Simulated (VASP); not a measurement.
# NbIn2Se3 (Cmmm) in VASP: notebook

NbIn2Se3 is run at these levels: PBE; tasks: single point.

Everything below comes from runs of VASP 6.6.1. Logs are shortened: lines on timing, memory, paths and dates and some standing lists are left out, and cuts for length are marked.

**1. The cell of the first run**

The structure is orthorhombic, space group Cmmm (No. 65). The conventional cell has a = 7.870 Å, b = 10.990 Å, c = 3.833 Å, α = 90.00°, β = 90.00°, γ = 90.00°. Within 4.0 Å of Nb (site symmetry mmm) lie 2 In at 2.90 Å and 2 Nb at 3.83 Å and 10 Se at 3.88 to 3.93 Å. Within 3.4 Å of In (site symmetry m2m) lie 5 Se at 2.59 to 2.75 Å and 1 Nb at 2.90 Å. Se (site symmetry mmm) has 2 In at 2.59 Å within 3.4 Å. Se (site symmetry 2/m) has 4 In at 2.75 Å within 3.6 Å.

The cell was generated, and may not be a known phase.

**2. Single point, PBE**

Input file INCAR:

```
PREC = Accurate
ENCUT = 500
EDIFF = 1E-6
ISMEAR = 0
SIGMA = 0.15
LREAL = F
LASPH = T
NELM = 120
ALGO = Normal
ISIF = 2
LWAVE = F
LCHARG = F
GGA = PE
NBANDS = 38
GGA_COMPAT = F
```

Input file KPOINTS:

```
regular mesh
0
Gamma
  2 2 4
```

Input file POSCAR:

```
NbIn2Se3
1.0
    3.9347849129     -5.4952253602      0.0000000000
    3.9347849129      5.4952253602      0.0000000000
    0.0000000000      0.0000000000      3.8330550968
Nb In Se
1 2 3
Direct
    0.5000000000      0.5000000000      0.0000000000
    0.2358329338      0.7641670662      0.0000000000
    0.7641670662      0.2358329338      0.0000000000
    0.0000000000      0.0000000000      0.0000000000
    0.5000000000      0.0000000000      0.5000000000
    0.0000000000      0.5000000000      0.5000000000
```

Potentials or basis: VASP PAW PBE potentials, release 64 (Nb_sv, In_d, Se).

Started as:

```console
$ cat potpaw_PBE.64/Nb_sv/POTCAR potpaw_PBE.64/In_d/POTCAR potpaw_PBE.64/Se/POTCAR > POTCAR
$ mpirun -np 1 vasp_std > vasp.out
```

OUTCAR:

```text
PREC = Accurate
   ENCUT = 500
   EDIFF = 1E-6
   ISMEAR = 0
   LREAL = F
   LASPH = T
   NELM = 120
   ISIF = 2
   GGA = PE

 ion  position               nearest neighbor table
   1  0.500  0.500  0.000-   2 2.90   3 2.90
   2  0.236  0.764  0.000-   4 2.59   5 2.75   6 2.75   5 2.75   6 2.75   1 2.90   3 3.95   3 3.95

   3  0.764  0.236  0.000-   4 2.59   5 2.75   6 2.75   5 2.75   6 2.75   1 2.90   2 3.95   2 3.95

   4  0.000  0.000  0.000-   2 2.59   3 2.59
   5  0.500  0.000  0.500-   2 2.75   3 2.75   2 2.75   3 2.75
   6  0.000  0.500  0.500-   2 2.75   3 2.75   2 2.75   3 2.75

  LATTYP: Found a base centered orthorhombic cell.
 ALAT       =     7.8695698258
 B/A-ratio  =     1.3965757930
 C/A-ratio  =     0.4870730144

  Lattice vectors:

 A1 = (   3.9347849129,  -5.4952253602,   0.0000000000)
 A2 = (   3.9347849129,   5.4952253602,   0.0000000000)
 A3 = (   0.0000000000,   0.0000000000,   3.8330550968)

Analysis of symmetry for initial positions (statically):
=====================================================================
 Subroutine PRICEL returns:
 Original cell was already a primitive cell.

 Routine SETGRP: Setting up the symmetry group for a
 base centered orthorhombic supercell.

 Subroutine GETGRP returns: Found  8 space group operations
 (whereof  8 operations were pure point group operations)
 out of a pool of  8 trial point group operations.

The static configuration has the point symmetry D_2h.

Analysis of symmetry for dynamics (positions and initial velocities):
=====================================================================
 Subroutine PRICEL returns:
 Original cell was already a primitive cell.

 Routine SETGRP: Setting up the symmetry group for a
 base centered orthorhombic supercell.

 Subroutine GETGRP returns: Found  8 space group operations
 (whereof  8 operations were pure point group operations)
 out of a pool of  8 trial point group operations.

The dynamic configuration has the point symmetry D_2h.

 Subroutine INISYM returns: Found  8 space group operations
 (whereof  8 operations are pure point group operations),
 and found     1 'primitive' translations

----------------------------------------------------------------------------------------

                                     Primitive cell

  volume of cell :     165.7607

  direct lattice vectors                    reciprocal lattice vectors
     3.934784913 -5.495225360  0.000000000     0.127071749 -0.090988079  0.000000000
     3.934784913  5.495225360  0.000000000     0.127071749  0.090988079  0.000000000
     0.000000000  0.000000000  3.833055097     0.000000000  0.000000000  0.260888501

  length of vectors
     6.758700620  6.758700620  3.833055097     0.156288387  0.156288387  0.260888501

  position of ions in fractional coordinates (direct lattice)
     0.500000000  0.500000000  0.000000000
     0.235832934  0.764167066  0.000000000
     0.764167066  0.235832934  0.000000000
     0.000000000  0.000000000  0.000000000
     0.500000000  0.000000000  0.500000000
     0.000000000  0.500000000  0.500000000

  ion indices of the primitive-cell ions
   primitive index   ion index
                 1           1
                 2           2
                 3           3
                 4           4
                 5           5
                 6           6

----------------------------------------------------------------------------------------

 KPOINTS: regular mesh

Automatic generation of k-mesh.
 Grid dimensions read from file:
 generate k-points for:    2    2    4

 Generating k-lattice:

  Cartesian coordinates                     Fractional coordinates (reciprocal lattice)
     0.063535874 -0.045494040  0.000000000     0.500000000  0.000000000  0.000000000
     0.063535874  0.045494040  0.000000000     0.000000000  0.500000000  0.000000000
     0.000000000  0.000000000  0.065222125     0.000000000  0.000000000  0.250000000

  Length of vectors
     0.078144193  0.078144193  0.065222125

  Shift w.r.t. Gamma in fractional coordinates (k-lattice)
     0.000000000  0.000000000  0.000000000

 Subroutine IBZKPT returns following result:
 ===========================================

 Found      9 irreducible k-points:

 Following reciprocal coordinates:
            Coordinates               Weight
  0.000000  0.000000  0.000000      1.000000
  0.500000 -0.000000  0.000000      2.000000
  0.500000  0.500000  0.000000      1.000000
  0.000000  0.000000  0.250000      2.000000
  0.500000 -0.000000  0.250000      4.000000
  0.500000  0.500000  0.250000      2.000000
  0.000000  0.000000  0.500000      1.000000
  0.500000 -0.000000  0.500000      2.000000
  0.500000  0.500000  0.500000      1.000000
   k-points           NKPTS =      9   k-points in BZ     NKDIM =      9   number of bands    NBANDS=     38
   number of dos      NEDOS =    301   number of ions     NIONS =      6
   total plane-waves  NPLWV =  70000
   dimension x,y,z NGX =    50 NGY =   50 NGZ =   28
   dimension x,y,z NGXF=   100 NGYF=  100 NGZF=   56
   ions per type =               1   2   3
   NGX,Y,Z   is equivalent  to a cutoff of  12.30, 12.30, 12.14 a.u.
   NGXF,Y,Z  is equivalent  to a cutoff of  24.60, 24.60, 24.29 a.u.
 SYSTEM =  unknown system
   PREC   = accura    normal or accurate (medium, high low for compatibility)
   ISTART =      0    job   : 0-new  1-cont  2-samecut
   ICHARG =      2    charge: 1-file 2-atom 10-const
   ISPIN  =      1    spin polarized calculation?
   LNONCOLLINEAR =      F non collinear calculations
   LSORBIT =      F    spin-orbit coupling
   LASPH  =      T    aspherical Exc in radial PAW
   ENCUT  =  500.0 eV  36.75 Ry    6.06 a.u.  12.32 12.32  6.99*2*pi/ulx,y,z
   NELM   =    120;   NELMIN=  2; NELMDL= -5     # of ELM steps
   EDIFF  = 0.1E-05   stopping-criterion for ELM
   LREAL  =      F    real-space projection
   EDIFFG = 0.1E-04   stopping-criterion for IOM
   NSW    =      0    number of steps for IOM
   IBRION =     -1    ionic relax: 0-MD 1-quasi-New 2-CG
   NFREE  =      0    steps in history (QN), initial steepest desc. (CG)
   ISIF   =      2    stress and relaxation
   ISYM   =      2    0-nonsym 1-usesym 2-fastsym
   POTIM  = 0.5000    time-step for ionic-motion
   TEBEG  =    0.0;   TEEND  =   0.0 temperature during run
   PSTRESS=    0.0 pullay stress
   NELECT =      57.0000    total number of electrons
   NUPDOWN=      -1.0000    fix difference up-down
   EMIN   =  10.00;   EMAX   =-10.00  energy-range for DOS
   EFERMI =   0.00;   METHOD = LEGACY
   ISMEAR =     0;   SIGMA  =   0.15  broadening in eV -4-tet -1-fermi 0-gaus
   EFERMI_NEDOS =   21; number of points for ismear=-14 and -15
   IALGO  =     38    algorithm
   IMIX   =      4    mixing-type and parameters
     AMIX     =   0.40;   BMIX     =  1.00
     AMIX_MAG =   1.60;   BMIX_MAG =  1.00
  volume/ion in A,a.u.               =      27.63       186.43
  Fermi-wavevector in a.u.,A,eV,Ry     =   1.146936  2.167395 17.897956  1.315463
  Thomas-Fermi vector in A             =   2.283618
   LORBIT       =      0    0 simple, 1 ext, 2 COOP (PROOUT), +10 PAW based schemes
   GGA     = PE    functional components
   LHFCALC =     F    Hartree Fock is set to
   AEXX    =    0.0000 exact exchange contribution
   IVDW    =     0    specifies the selected vdW correction
   LEPSILON=     F    determine dielectric tensor
   LRPA    =     F    only Hartree local field effects (RPA)
 non-spin polarized calculation
 Gauss-broadening in eV      SIGMA  =   0.15
  energy-cutoff  :      500.00
  volume of cell :      165.76
 maximum number of plane-waves:      4246
 NGX is ok and might be reduce to    50

 number of electron      57.0000000 magnetization

 Free energy of the ion-electron system (eV)
  ---------------------------------------------------
  ext. energy  EPLUGINS =         0.00000000
  ---------------------------------------------------
  free energy    TOTEN  =       -22.04899130 eV

  energy without entropy =      -21.97000495  energy(sigma->0) =      -22.00949813

 E-fermi :   4.5498     XC(G=0):  -9.4067

 val. band max:        4.5245929115   @ k =   0.5000   0.5000   0.2500
 cond. band min:       4.6187692640   @ k =   0.5000   0.5000   0.5000
 fundamental gap:      0.0941763525
 Fermi energy:         4.5497509117

 k-point     1 :       0.0000    0.0000    0.0000
  band No.  band energies     occupation
      1     -51.3204      2.00000
      2     -27.5029      2.00000
      3     -27.2718      2.00000
      4     -27.2156      2.00000
      5     -10.3806      2.00000
      6     -10.0435      2.00000
[... 30 lines left out ...]
     37       9.4630      0.00000
     38       9.6888      0.00000

 k-point     2 :       0.5000   -0.0000    0.0000
  band No.  band energies     occupation
      1     -51.3204      2.00000
      2     -27.5030      2.00000
      3     -27.2718      2.00000
      4     -27.2157      2.00000
      5     -10.2577      2.00000
      6     -10.1879      2.00000
[... 30 lines left out ...]
     37       9.9262      0.00000
     38      10.0014      0.00000

 k-point     3 :       0.5000    0.5000    0.0000
  band No.  band energies     occupation
      1     -51.3204      2.00000
      2     -27.5030      2.00000
      3     -27.2718      2.00000
      4     -27.2157      2.00000
      5     -10.3206      2.00000
      6     -10.1814      2.00000
[... 30 lines left out ...]
     37       8.7010      0.00000
     38       8.8177      0.00000

 k-point     4 :       0.0000    0.0000    0.2500
  band No.  band energies     occupation
      1     -51.3194      2.00000
      2     -27.5013      2.00000
      3     -27.2924      2.00000
      4     -27.2138      2.00000
      5     -10.3189      2.00000
      6     -10.2642      2.00000
[... 30 lines left out ...]
     37       9.7267      0.00000
     38      10.3527      0.00000

 k-point     5 :       0.5000   -0.0000    0.2500
  band No.  band energies     occupation
      1     -51.3194      2.00000
      2     -27.5013      2.00000
      3     -27.2924      2.00000
      4     -27.2138      2.00000
      5     -10.2538      2.00000
      6     -10.2308      2.00000
[... 30 lines left out ...]
     37       9.0218      0.00000
     38       9.1811      0.00000

 k-point     6 :       0.5000    0.5000    0.2500
  band No.  band energies     occupation
      1     -51.3194      2.00000
      2     -27.5013      2.00000
      3     -27.2924      2.00000
      4     -27.2138      2.00000
      5     -10.3199      2.00000
      6     -10.1684      2.00000
[... 30 lines left out ...]
     37       9.7180      0.00000
     38       9.8182      0.00000

 k-point     7 :       0.0000    0.0000    0.5000
  band No.  band energies     occupation
      1     -51.3184      2.00000
      2     -27.4996      2.00000
      3     -27.3128      2.00000
      4     -27.2120      2.00000
      5     -10.5213      2.00000
      6     -10.1640      2.00000
[... 30 lines left out ...]
     37       7.9412      0.00000
     38       9.5104      0.00000

 k-point     8 :       0.5000   -0.0000    0.5000
  band No.  band energies     occupation
      1     -51.3184      2.00000
      2     -27.4996      2.00000
      3     -27.3128      2.00000
      4     -27.2120      2.00000
      5     -10.3238      2.00000
      6     -10.3237      2.00000
[... 30 lines left out ...]
     37       9.2224      0.00000
     38       9.7259      0.00000

 k-point     9 :       0.5000    0.5000    0.5000
  band No.  band energies     occupation
      1     -51.3184      2.00000
      2     -27.4996      2.00000
      3     -27.3128      2.00000
      4     -27.2120      2.00000
      5     -10.5228      2.00000
      6     -10.1266      2.00000
[... 30 lines left out ...]
     37       8.1199      0.00000
     38      10.6693      0.00000

------------------------ aborting loop because EDIFF is reached ----------------------------------------

  FORCE on cell =-STRESS in cart. coord.  units (eV):
  Direction    XX          YY          ZZ          XY          YZ          ZX
  --------------------------------------------------------------------------------------
  -------------------------------------------------------------------------------------
  Total        0.1556478      0.0177210      0.1660289      0.0000000      0.0000000      0.0000000
  in kB        1.5044296      0.1712842      1.6047695      0.0000000      0.0000000      0.0000000
  external PRESSURE =       1.0934944 kB  Pullay stress =       0.0000000 kB

 VOLUME and BASIS-vectors are now :
 -----------------------------------------------------------------------------
  energy-cutoff  :      500.00
  volume of cell :      165.76
      direct lattice vectors                 reciprocal lattice vectors
     3.934784913 -5.495225360  0.000000000     0.127071749 -0.090988079  0.000000000
     3.934784913  5.495225360  0.000000000     0.127071749  0.090988079  0.000000000
     0.000000000  0.000000000  3.833055097     0.000000000  0.000000000  0.260888501

 POSITION                                       TOTAL-FORCE (eV/Angst)
 -----------------------------------------------------------------------------------
      3.93478      0.00000      0.00000         0.000000      0.000000      0.000000
      3.93478      2.90332      0.00000         0.000000      0.033707      0.000000
      3.93478     -2.90332      0.00000         0.000000     -0.033707      0.000000
      0.00000      0.00000      0.00000         0.000000     -0.000000      0.000000
      1.96739     -2.74761      1.91653        -0.000000      0.000000      0.000000
      1.96739      2.74761      1.91653         0.000000      0.000000      0.000000
 -----------------------------------------------------------------------------------
    total drift:                                0.000000      0.000000      0.000000

  FREE ENERGIE OF THE ION-ELECTRON SYSTEM (eV)
  ---------------------------------------------------
  free  energy   TOTEN  =       -22.0489912986 eV

  energy  without entropy=      -21.9700049523  energy(sigma->0) =      -22.00949813
```

Wall time 2.3 min (1 thread of Intel Xeon (Emerald Rapids), shared host); peak memory 0.27 GiB.

Results:

```yaml
Free_energy: -22.0490 eV
Pressure: 0.1 GPa
Largest_force: 0.034 eV/Å
Band_gap_on_the_k_mesh: zero (an odd number of electrons rules out a gap without spin polarisation)
```

Forces in eV/Å, atoms in the order of the input:
```
Nb   0.000  0.000  0.000
In   0.000  0.034  0.000
In   0.000 -0.034  0.000
Se   0.000  0.000  0.000
Se   0.000  0.000  0.000
Se   0.000  0.000  0.000
```

Caveat: the k points lie up to 0.49 Å⁻¹ apart, too coarse for converged energies and pressures of a metal; spin-orbit coupling is left out, which moves the levels of the heavy elements; an odd number of electrons without spin polarisation forces a metal; a magnetic or distorted state may lie lower.

(Continued in part 2 of 2.)

The gap in the log of VASP goes by the Fermi energy; the results here count the filled bands.